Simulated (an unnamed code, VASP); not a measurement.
LaAl2Cl in VASP and in the unnamed code

```
La Al Cl
1.0
     4.84519    0.00000    0.00000
    -2.42259    4.19606    0.00000
     0.00000    0.00000    5.37983
La Al Cl
1 2 1
Direct
  0.00000 0.00000 0.00000
  0.33333 0.66667 0.50000
  0.66667 0.33333 0.50000
  0.00000 0.00000 0.50000
```

Alike in both runs: functional PBE; k mesh 12 × 12 × 10; occupations gaussian, width 0.1 eV; no spin polarisation.

The unnamed code relaxed the structure, and its values are those at the end. VASP's run is a single point on that final structure, the one shown.

|  | VASP | unnamed code |
| --- | --- | --- |
| version | VASP 6.6.1 | unnamed code |
| potentials or method | VASP PAW PBE potentials, release 64 (La, Al, Cl) | scalar-relativistic, plane waves, PAW |
| plane-wave cutoff (eV) | 520 | 420 |
| valence electrons in the cell | 24 | 24 |

```csv
,VASP,unnamed code,unnamed code less VASP
gap on the k mesh at the Fermi level (eV),none,none,-
pressure (GPa),0.0,0.0,+0.05
```

A gap of «none» marks a metal or a gap that the smearing closes.

Spin-orbit coupling is off throughout.

Time and hardware:

- unnamed code: 79 s of wall time on 1 thread of an Arm Neoverse V1, started by `dft run input.yaml --threads 1 --pin off --max-ram 2048MiB --backend cpu --events-out ev --progress --plain --runs-dir out`.

Each time is that of a single run on a shared host, so it is rough. The unnamed code's time covers its whole relaxation, of 5 steps. The unnamed code was a development build.
